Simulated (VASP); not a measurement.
# Mg2ZnO3 (I4/mmm) in VASP: single point with PBE

Aim: the single point of Mg2ZnO3 with PBE.

Everything below comes from runs of VASP 6.6.1. Logs are shortened: lines on timing, memory, paths and dates and some standing lists are left out, and cuts for length are marked.

### Step 1. The cell of the first run

The structure is tetragonal, space group I4/mmm (No. 139). The conventional cell has a = 3.294 Å, b = 3.294 Å, c = 13.977 Å, α = 90.00°, β = 90.00°, γ = 90.00°. Within 3.1 Å of Mg (site symmetry 4mm) lie 6 O at 2.33 Å. Zn (site symmetry 4/mmm) has 6 O at 2.33 Å within 3.1 Å. O (site symmetry 4/mmm) has 4 Zn at 2.33 Å and 2 Mg at 2.33 Å within 3.1 Å. O (site symmetry 4mm) has 5 Mg at 2.33 Å and 1 Zn at 2.33 Å within 3.1 Å.

### Step 2. Single point, PBE

File INCAR:

```
PREC = Accurate
ENCUT = 520
EDIFF = 1E-7
ISMEAR = 0
SIGMA = 0.1
LREAL = F
LASPH = T
NELM = 80
ALGO = Normal
ISIF = 2
LWAVE = F
LCHARG = F
GGA = PE
NBANDS = 26
```

File KPOINTS:

```
Automatic mesh
0
Gamma
  8 8 8
```

File POSCAR:

```
Mg2ZnO3
1.0
   -1.6471772700      1.6471772700      6.9883812900
    1.6471772700     -1.6471772700      6.9883812900
    1.6471772700      1.6471772700     -6.9883812900
Mg Zn O
2 1 3
Direct
    0.8333333300      0.8333333300      0.0000000000
    0.1666666700      0.1666666700      0.0000000000
    0.5000000000      0.5000000000      0.0000000000
    0.0000000000      0.0000000000      0.0000000000
    0.6666666700      0.6666666700      0.0000000000
    0.3333333300      0.3333333300      0.0000000000
```

Potentials or basis: VASP PAW PBE potentials, release 64 (Mg, Zn, O).

The run is started by

```sh
> cat potpaw_PBE.64/Mg/POTCAR potpaw_PBE.64/Zn/POTCAR potpaw_PBE.64/O/POTCAR > POTCAR
> mpirun -np 1 vasp_std > vasp.out
```

OUTCAR:

```text
PREC = Accurate
   ENCUT = 520
   EDIFF = 1E-7
   ISMEAR = 0
   LREAL = F
   LASPH = T
   NELM = 80
   ISIF = 2
   GGA = PE

 ion  position               nearest neighbor table
   1  0.833  0.833  0.000-   5 2.33   6 2.33   6 2.33   6 2.33   6 2.33   4 2.33   2 3.29   2 3.29
                             2 3.29   2 3.29   3 3.29   3 3.29   3 3.29   3 3.29
   2  0.167  0.167  0.000-   6 2.33   5 2.33   5 2.33   5 2.33   5 2.33   4 2.33   1 3.29   1 3.29
                             1 3.29   1 3.29   3 3.29   3 3.29   3 3.29   3 3.29
   3  0.500  0.500  0.000-   4 2.33   4 2.33   4 2.33   4 2.33   6 2.33   5 2.33   1 3.29   2 3.29
                             1 3.29   2 3.29   1 3.29   2 3.29   1 3.29   2 3.29
   4  0.000  0.000  0.000-   3 2.33   3 2.33   3 2.33   3 2.33   2 2.33   1 2.33
   5  0.667  0.667  0.000-   1 2.33   2 2.33   2 2.33   2 2.33   2 2.33   3 2.33
   6  0.333  0.333  0.000-   2 2.33   1 2.33   1 2.33   1 2.33   1 2.33   3 2.33

  LATTYP: Found a body centered tetragonal cell.
 ALAT       =     3.2943545400
 C/A-ratio  =     4.2426406783

  Lattice vectors:

 A1 = (  -1.6471772700,   1.6471772700,   6.9883812900)
 A2 = (   1.6471772700,  -1.6471772700,   6.9883812900)
 A3 = (   1.6471772700,   1.6471772700,  -6.9883812900)

Analysis of symmetry for initial positions (statically):
=====================================================================
 Subroutine PRICEL returns:
 Original cell was already a primitive cell.

 Routine SETGRP: Setting up the symmetry group for a
 body centered tetragonal supercell.

 Subroutine GETGRP returns: Found 16 space group operations
 (whereof 16 operations were pure point group operations)
 out of a pool of 16 trial point group operations.

The static configuration has the point symmetry D_4h.

Analysis of symmetry for dynamics (positions and initial velocities):
=====================================================================
 Subroutine PRICEL returns:
 Original cell was already a primitive cell.

 Routine SETGRP: Setting up the symmetry group for a
 body centered tetragonal supercell.

 Subroutine GETGRP returns: Found 16 space group operations
 (whereof 16 operations were pure point group operations)
 out of a pool of 16 trial point group operations.

The dynamic configuration has the point symmetry D_4h.

 Subroutine INISYM returns: Found 16 space group operations
 (whereof 16 operations are pure point group operations),
 and found     1 'primitive' translations

----------------------------------------------------------------------------------------

                                     Primitive cell

  volume of cell :      75.8433

  direct lattice vectors                    reciprocal lattice vectors
    -1.647177270  1.647177270  6.988381290     0.000000000  0.303549599  0.071547327
     1.647177270 -1.647177270  6.988381290     0.303549599  0.000000000  0.071547327
     1.647177270  1.647177270 -6.988381290     0.303549599  0.303549599  0.000000000

  length of vectors
     7.366400680  7.366400680  7.366400680     0.311867567  0.311867567  0.429283960

  position of ions in fractional coordinates (direct lattice)
     0.833333330  0.833333330  0.000000000
     0.166666670  0.166666670  0.000000000
     0.500000000  0.500000000  0.000000000
     0.000000000  0.000000000  0.000000000
     0.666666670  0.666666670  0.000000000
     0.333333330  0.333333330  0.000000000

  ion indices of the primitive-cell ions
   primitive index   ion index
                 1           1
                 2           2
                 3           3
                 4           4
                 5           5
                 6           6

----------------------------------------------------------------------------------------

 KPOINTS: Automatic mesh

Automatic generation of k-mesh.
 Grid dimensions read from file:
 generate k-points for:    8    8    8

 Generating k-lattice:

  Cartesian coordinates                     Fractional coordinates (reciprocal lattice)
     0.000000000  0.037943700  0.008943416     0.125000000  0.000000000  0.000000000
     0.037943700  0.000000000  0.008943416     0.000000000  0.125000000  0.000000000
     0.037943700  0.037943700  0.000000000     0.000000000  0.000000000  0.125000000

  Length of vectors
     0.038983446  0.038983446  0.053660495

  Shift w.r.t. Gamma in fractional coordinates (k-lattice)
     0.000000000  0.000000000  0.000000000

 Subroutine IBZKPT returns following result:
 ===========================================

 Found     59 irreducible k-points:

 Following reciprocal coordinates:
            Coordinates               Weight
  0.000000  0.000000  0.000000      1.000000
  0.125000  0.000000  0.000000      8.000000
  0.250000  0.000000  0.000000      8.000000
  0.375000 -0.000000  0.000000      8.000000
  0.500000  0.000000  0.000000      4.000000
  0.125000  0.125000  0.000000      8.000000
[... 16 lines left out ...]
  0.250000  0.125000  0.125000     16.000000
  0.375000  0.125000  0.125000      8.000000
 [... further k-points ...]
   k-points           NKPTS =     59   k-points in BZ     NKDIM =     59   number of bands    NBANDS=     26
   number of dos      NEDOS =    301   number of ions     NIONS =      6
   total plane-waves  NPLWV = 175616
   dimension x,y,z NGX =    56 NGY =   56 NGZ =   56
   dimension x,y,z NGXF=   112 NGYF=  112 NGZF=  112
   ions per type =               2   1   3
   NGX,Y,Z   is equivalent  to a cutoff of  12.64, 12.64, 12.64 a.u.
   NGXF,Y,Z  is equivalent  to a cutoff of  25.28, 25.28, 25.28 a.u.
 SYSTEM =  unknown system
   PREC   = accura    normal or accurate (medium, high low for compatibility)
   ISTART =      0    job   : 0-new  1-cont  2-samecut
   ICHARG =      2    charge: 1-file 2-atom 10-const
   ISPIN  =      1    spin polarized calculation?
   LNONCOLLINEAR =      F non collinear calculations
   LSORBIT =      F    spin-orbit coupling
   LASPH  =      T    aspherical Exc in radial PAW
   ENCUT  =  520.0 eV  38.22 Ry    6.18 a.u.  13.70 13.70 13.70*2*pi/ulx,y,z
   NELM   =     80;   NELMIN=  2; NELMDL= -5     # of ELM steps
   EDIFF  = 0.1E-06   stopping-criterion for ELM
   LREAL  =      F    real-space projection
   EDIFFG = 0.1E-05   stopping-criterion for IOM
   NSW    =      0    number of steps for IOM
   IBRION =     -1    ionic relax: 0-MD 1-quasi-New 2-CG
   NFREE  =      0    steps in history (QN), initial steepest desc. (CG)
   ISIF   =      2    stress and relaxation
   ISYM   =      2    0-nonsym 1-usesym 2-fastsym
   POTIM  = 0.5000    time-step for ionic-motion
   TEBEG  =    0.0;   TEEND  =   0.0 temperature during run
   PSTRESS=    0.0 pullay stress
   NELECT =      34.0000    total number of electrons
   NUPDOWN=      -1.0000    fix difference up-down
   EMIN   =  10.00;   EMAX   =-10.00  energy-range for DOS
   EFERMI =   0.00;   METHOD = LEGACY
   ISMEAR =     0;   SIGMA  =   0.10  broadening in eV -4-tet -1-fermi 0-gaus
   EFERMI_NEDOS =   21; number of points for ismear=-14 and -15
   IALGO  =     38    algorithm
   IMIX   =      4    mixing-type and parameters
     AMIX     =   0.40;   BMIX     =  1.00
     AMIX_MAG =   1.60;   BMIX_MAG =  1.00
  volume/ion in A,a.u.               =      12.64        85.30
  Fermi-wavevector in a.u.,A,eV,Ry     =   1.252936  2.367705 21.359070  1.569847
  Thomas-Fermi vector in A             =   2.386812
   LORBIT       =      0    0 simple, 1 ext, 2 COOP (PROOUT), +10 PAW based schemes
   GGA     = PE    functional components
   LHFCALC =     F    Hartree Fock is set to
   AEXX    =    0.0000 exact exchange contribution
   IVDW    =     0    specifies the selected vdW correction
   LEPSILON=     F    determine dielectric tensor
   LRPA    =     F    only Hartree local field effects (RPA)
 non-spin polarized calculation
 Gauss-broadening in eV      SIGMA  =   0.10
  energy-cutoff  :      520.00
  volume of cell :       75.84
 maximum number of plane-waves:      2072
   NGX = 27   NGY = 27   NGZ = 27

 number of electron      34.0000009 magnetization

 Free energy of the ion-electron system (eV)
  ---------------------------------------------------
  ext. energy  EPLUGINS =         0.00000000
  ---------------------------------------------------
  free energy    TOTEN  =       -30.94573063 eV

  energy without entropy =      -30.94573063  energy(sigma->0) =      -30.94573063

 E-fermi :   1.7700     XC(G=0): -10.1259

 val. band max:        1.2623765565   @ k =  -0.2500   0.2500   0.2500
 cond. band min:       2.2357878531   @ k =   0.0000   0.0000   0.0000
 fundamental gap:      0.9734112965
 Fermi energy:         1.7700465998

 k-point     1 :       0.0000    0.0000    0.0000
  band No.  band energies     occupation
      1     -15.2311      2.00000
      2     -14.6350      2.00000
      3     -14.5467      2.00000
      4      -3.6041      2.00000
      5      -3.5589      2.00000
      6      -3.3289      2.00000
[... 18 lines left out ...]
     25      14.4161      0.00000
     26      14.4162      0.00000

 k-point     2 :       0.1250    0.0000    0.0000
  band No.  band energies     occupation
      1     -15.1636      2.00000
      2     -14.6281      2.00000
      3     -14.5094      2.00000
      4      -3.5915      2.00000
      5      -3.5557      2.00000
      6      -3.4054      2.00000
[... 18 lines left out ...]
     25      14.1192      0.00000
     26      14.2008      0.00000

 k-point     3 :       0.2500    0.0000    0.0000
  band No.  band energies     occupation
      1     -14.9833      2.00000
      2     -14.5930      2.00000
      3     -14.4489      2.00000
      4      -3.6705      2.00000
      5      -3.5752      2.00000
      6      -3.5393      2.00000
[... 572 lines left out ...]
 k-point    23 :       0.2500    0.1250    0.1250
  band No.  band energies     occupation
      1     -14.6258      2.00000
      2     -14.4657      2.00000
      3     -14.3852      2.00000
      4      -3.7289      2.00000
      5      -3.6088      2.00000
      6      -3.4696      2.00000
[... 18 lines left out ...]
     25      11.2998      0.00000
     26      11.8481      0.00000

 k-point    24 :       0.3750    0.1250    0.1250
  band No.  band energies     occupation
      1     -14.5187      2.00000
      2     -14.4428      2.00000
      3     -14.4171      2.00000
      4      -3.6607      2.00000
      5      -3.6328      2.00000
      6      -3.5450      2.00000
[... 18 lines left out ...]
     25      11.1301      0.00000
     26      11.9068      0.00000

 [... further k-points ...]
[... 5 lines left out ...]
  --------------------------------------------------------------------------------------
  -------------------------------------------------------------------------------------
  Total      -10.9257715    -10.9257715    -10.9862609      0.0000000      0.0000000     -0.0000000
  in kB     -230.8051156   -230.8051156   -232.0829441      0.0000000      0.0000000     -0.0000000
  external PRESSURE =    -231.2310585 kB  Pullay stress =       0.0000000 kB

 VOLUME and BASIS-vectors are now :
 -----------------------------------------------------------------------------
  energy-cutoff  :      520.00
  volume of cell :       75.84
      direct lattice vectors                 reciprocal lattice vectors
    -1.647177270  1.647177270  6.988381290     0.000000000  0.303549599  0.071547327
     1.647177270 -1.647177270  6.988381290     0.303549599  0.000000000  0.071547327
     1.647177270  1.647177270 -6.988381290     0.303549599  0.303549599  0.000000000

 POSITION                                       TOTAL-FORCE (eV/Angst)
 -----------------------------------------------------------------------------------
      0.00000      0.00000     11.64730        -0.000000     -0.000000      0.263808
      0.00000      0.00000      2.32946        -0.000000     -0.000000     -0.263808
      0.00000      0.00000      6.98838         0.000000      0.000000      0.000000
      0.00000      0.00000      0.00000         0.000000      0.000000      0.000000
      0.00000      0.00000      9.31784        -0.000000     -0.000000      0.212153
      0.00000      0.00000      4.65892         0.000000      0.000000     -0.212153
 -----------------------------------------------------------------------------------
    total drift:                                0.000000      0.000000      0.000000

  FREE ENERGIE OF THE ION-ELECTRON SYSTEM (eV)
  ---------------------------------------------------
  free  energy   TOTEN  =       -30.9457306282 eV

  energy  without entropy=      -30.9457306282  energy(sigma->0) =      -30.94573063
```

Run time: 4.4 min. Hardware: 1 thread of AMD EPYC 9R45 (Zen 5), shared host; peak memory 0.43 GiB.

What came out:

- Free energy: -30.9457 eV
- Pressure: -23.1 GPa
- Largest force: 0.264 eV/Å
- Band gap on the k mesh: 0.97 eV, indirect (least direct gap 1.43 eV)

Forces on the atoms (eV/Å):
```
Mg   0.000  0.000  0.264
Mg   0.000  0.000 -0.264
Zn   0.000  0.000  0.000
O    0.000  0.000  0.000
O    0.000  0.000  0.212
O    0.000  0.000 -0.212
```

A k mesh can miss the band edges. Expect the measured gap to be larger: semilocal functionals such as PBE lack the derivative discontinuity.
